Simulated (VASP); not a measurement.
# Zr2BiN2 (P4/mmm) in VASP: notebook, part 3 of 3

VASP 6.6.1. Earlier steps stand in the parts before.

### Step 4. Relaxation of cell and atoms, PBE

This run uses another cell than the first one, of 17.56 Å³/atom.

Contents of INCAR:

```
PREC = Accurate
ENCUT = 600
EDIFF = 1E-6
ISMEAR = 0
SIGMA = 0.1
LREAL = F
LASPH = T
NELM = 100
ALGO = Normal
ISIF = 3
LWAVE = F
LCHARG = F
GGA = PE
IBRION = 2
NSW = 100
EDIFFG = -0.01
```

Contents of KPOINTS:

```
regular mesh
0
Gamma
  8 8 8
```

Contents of POSCAR:

```
Zr2BiN2
1.0
    4.4039022782      0.0000000000      0.0000000000
    0.0000000000      4.4039022782      0.0000000000
    0.0000000000      0.0000000000      4.5274626539
Zr Bi N
2 1 2
Direct
    0.5000000000      0.0000000000      0.5000000000
    0.0000000000      0.5000000000      0.5000000000
    0.0000000000      0.0000000000      0.0000000000
    0.5000000000      0.5000000000      0.6569760399
    0.5000000000      0.5000000000      0.3430239601
```

Potentials or basis: VASP PAW PBE potentials, release 64 (Zr_sv, Bi_d, N).

Started as:

```console
$ cat potpaw_PBE.64/Zr_sv/POTCAR potpaw_PBE.64/Bi_d/POTCAR potpaw_PBE.64/N/POTCAR > POTCAR
$ mpirun -np 1 vasp_std > vasp.out
```

OUTCAR:

```text
PREC = Accurate
   ENCUT = 600
   EDIFF = 1E-6
   ISMEAR = 0
   LREAL = F
   LASPH = T
   NELM = 100
   ISIF = 3
   GGA = PE
   IBRION = 2
   NSW = 100
   EDIFFG = -0.01

 ion  position               nearest neighbor table
   1  0.500  0.000  0.500-   4 2.31   5 2.31   4 2.31   5 2.31   2 3.11   2 3.11   2 3.11   2 3.11
                             3 3.16   3 3.16   3 3.16   3 3.16
   2  0.000  0.500  0.500-   4 2.31   5 2.31   4 2.31   5 2.31   1 3.11   1 3.11   1 3.11   1 3.11
                             3 3.16   3 3.16   3 3.16   3 3.16
   3  0.000  0.000  0.000-   1 3.16   2 3.16   1 3.16   2 3.16   2 3.16   2 3.16   1 3.16   1 3.16

   4  0.500  0.500  0.657-   5 1.42   2 2.31   1 2.31   1 2.31   2 2.31
   5  0.500  0.500  0.343-   4 1.42   2 2.31   1 2.31   1 2.31   2 2.31

  LATTYP: Found a simple tetragonal cell.
 ALAT       =     4.4039022782
 C/A-ratio  =     1.0280570203

  Lattice vectors:

 A1 = (   4.4039022782,   0.0000000000,   0.0000000000)
 A2 = (   0.0000000000,   4.4039022782,   0.0000000000)
 A3 = (   0.0000000000,   0.0000000000,   4.5274626539)

Analysis of symmetry for initial positions (statically):
=====================================================================
 Subroutine PRICEL returns:
 Original cell was already a primitive cell.

 Routine SETGRP: Setting up the symmetry group for a
 simple tetragonal supercell.

 Subroutine GETGRP returns: Found 16 space group operations
 (whereof 16 operations were pure point group operations)
 out of a pool of 16 trial point group operations.

The static configuration has the point symmetry D_4h.

Analysis of symmetry for dynamics (positions and initial velocities):
=====================================================================
 Subroutine PRICEL returns:
 Original cell was already a primitive cell.

 Routine SETGRP: Setting up the symmetry group for a
 simple tetragonal supercell.
[... 136 lines left out ...]
   GGA     = PE    functional components
   LHFCALC =     F    Hartree Fock is set to
   AEXX    =    0.0000 exact exchange contribution
   IVDW    =     0    specifies the selected vdW correction
   LEPSILON=     F    determine dielectric tensor
   LRPA    =     F    only Hartree local field effects (RPA)
 conjugate gradient relaxation of ions
 non-spin polarized calculation
 Gauss-broadening in eV      SIGMA  =   0.10
  energy-cutoff  :      600.00
  volume of cell :       87.81
 maximum number of plane-waves:      2958
 NGX is ok and might be reduce to    36

--------------------------------------- Ionic step        1  -------------------------------------------

 number of electron      48.9999995 magnetization

 Free energy of the ion-electron system (eV)
  ---------------------------------------------------
  ext. energy  EPLUGINS =         0.00000000
  ---------------------------------------------------
  free energy    TOTEN  =       -39.11576516 eV

  energy without entropy =      -39.09308039  energy(sigma->0) =      -39.10442277

------------------------ aborting loop because EDIFF is reached ----------------------------------------

  FORCE on cell =-STRESS in cart. coord.  units (eV):
  Direction    XX          YY          ZZ          XY          YZ          ZX
  --------------------------------------------------------------------------------------
  -------------------------------------------------------------------------------------
  Total        0.1410960      0.1410960      0.4629783      0.0000000      0.0000000     -0.0000000
  in kB        2.5745133      2.5745133      8.4477481      0.0000000      0.0000000     -0.0000000
  external PRESSURE =       4.5322582 kB  Pullay stress =       0.0000000 kB
[... 260 lines left out ...]
--------------------------------------- Ionic step        8  -------------------------------------------

 number of electron      48.9999994 magnetization

 Free energy of the ion-electron system (eV)
  ---------------------------------------------------
  ext. energy  EPLUGINS =         0.00000000
  ---------------------------------------------------
  free energy    TOTEN  =       -39.11803829 eV

  energy without entropy =      -39.09562608  energy(sigma->0) =      -39.10683219

 E-fermi :   8.3051     XC(G=0): -11.0367

 val. band max:        8.3002733791   @ k =   0.1250   0.0000   0.2500
 cond. band min:       8.3239508335   @ k =   0.5000   0.5000   0.0000
 fundamental gap:      0.0236774544
 Fermi energy:         8.3050661054

 k-point     1 :       0.0000    0.0000    0.0000
  band No.  band energies     occupation
      1     -40.7483      2.00000
      2     -40.6042      2.00000
      3     -19.1064      2.00000
      4     -19.1064      2.00000
      5     -18.8626      2.00000
      6     -18.6775      2.00000
[... 757 lines left out ...]
     28      10.2503      0.00000
     29      11.2059      0.00000

 [... further k-points ...]

------------------------ aborting loop because EDIFF is reached ----------------------------------------

  FORCE on cell =-STRESS in cart. coord.  units (eV):
  Direction    XX          YY          ZZ          XY          YZ          ZX
  --------------------------------------------------------------------------------------
  -------------------------------------------------------------------------------------
  Total       -0.0152563     -0.0152563      0.0018844      0.0000000      0.0000000      0.0000000
  in kB       -0.2776272     -0.2776272      0.0342911      0.0000000      0.0000000      0.0000000
  external PRESSURE =      -0.1736544 kB  Pullay stress =       0.0000000 kB
[... 20 lines left out ...]
  FREE ENERGIE OF THE ION-ELECTRON SYSTEM (eV)
  ---------------------------------------------------
  free  energy   TOTEN  =       -39.1180382933 eV

  energy  without entropy=      -39.0956260815  energy(sigma->0) =      -39.10683219

 reached required accuracy - stopping structural energy minimisation
```

CONTCAR:

```text
Zr2BiN2
   1.00000000000000
     4.3993451158430110    0.0000000000000000   -0.0000000000000000
     0.0000000000000000    4.3993451158430110    0.0000000000000000
    -0.0000000000000000    0.0000000000000000    4.5490521090483709
  Zr              Bi              N
     2     1     2
Direct
     0.5000000000000000    0.0000000000000000    0.5000000000000000
     0.0000000000000000    0.5000000000000000    0.5000000000000000
     0.0000000000000000    0.0000000000000000    0.0000000000000000
     0.5000000000000000    0.5000000000000000    0.6580921339976642
     0.5000000000000000    0.5000000000000000    0.3419078660023357

  0.00000000E+00  0.00000000E+00  0.00000000E+00
  0.00000000E+00  0.00000000E+00  0.00000000E+00
  0.00000000E+00  0.00000000E+00  0.00000000E+00
  0.00000000E+00  0.00000000E+00  0.00000000E+00
  0.00000000E+00  0.00000000E+00  0.00000000E+00
```

Wall time 29 min (1 thread of AMD EPYC, shared host); peak memory 0.35 GiB.

Results:

- Free energy: -39.1180 eV
- Relaxed volume: 17.61 Å³/atom
- Relaxed cell: a = 4.399 Å, b = 4.399 Å, c = 4.549 Å, α = 90.00°, β = 90.00°, γ = 90.00°
- Space group after relaxing (to 0.1 Å): P4/mmm (No. 123)
- Energy gained by relaxing: 0.5 meV/atom
- Ionic steps: 8
- Pressure after relaxing: 0.0 GPa
- Band gap on the k mesh: zero (an odd number of electrons rules out a gap without spin polarisation)

The path:
| step | energy change (eV) | largest force (eV/Å) | pressure (GPa) | volume (Å³) |
| --- | --- | --- | --- | --- |
| 1 | 0.0000 | 0.2591 | 0.45 | 87.81 |
| 2 | 0.0013 | 0.2876 | -1.01 | 88.44 |
| 3 | -0.0019 | 0.0117 | -0.20 | 88.08 |
| 4 | -0.0022 | 0.0163 | 0.07 | 87.88 |
| 5 | -0.0022 | 0.0135 | 0.06 | 87.90 |
| 6 | -0.0022 | 0.0115 | 0.04 | 87.91 |
| 7 | -0.0022 | 0.0090 | 0.02 | 87.94 |
| 8 | -0.0023 | 0.0015 | -0.02 | 88.04 |

Final structure:
```
Zr Bi N
1.0
     4.39935    0.00000    0.00000
     0.00000    4.39935    0.00000
     0.00000    0.00000    4.54905
Zr Bi N
2 1 2
Direct
  0.50000 0.00000 0.50000
  0.00000 0.50000 0.50000
  0.00000 0.00000 0.00000
  0.50000 0.50000 0.65809
  0.50000 0.50000 0.34191
```

Caveat: spin-orbit coupling is left out, which moves the levels of the heavy elements.

### Step 5. The runs side by side

```csv
task,cell,k mesh,cutoff (eV),gap on the mesh (eV),pressure (GPa),relaxed volume (Å³/atom),largest force (eV/Å)
single point,"a = 4.399, b = 4.399, c = 4.553 Å, 5 atoms, atomic positions A",8 × 8 × 8,520,none,0.2,-,0.14
relaxation of cell and atoms,"relaxed from a = 4.093, b = 4.093, c = 5.619 Å, 5 atoms, atomic positions B",4 × 4 × 4,600,none,-0.1,17.55,0.02
relaxation of cell and atoms,"relaxed from a = 4.404, b = 4.404, c = 4.527 Å, 5 atoms, atomic positions A",8 × 8 × 8,600,none,0.0,17.61,-
```

Alike in all rows: level PBE; potentials or basis VASP PAW PBE potentials, release 64 (Zr_sv, Bi_d, N); no spin polarisation; smearing gaussian 0.1 eV.

Caveats: some runs use coarse meshes; spin-orbit coupling is left out, which moves the levels of the heavy elements; a cell axis changed by over 15 % at a fixed basis, so the end point is rough (at least some runs).

Total energies depend on the potentials used, so only differences within one code and one set of settings carry meaning.

The gap in the log of VASP goes by the Fermi energy; the results here count the filled bands.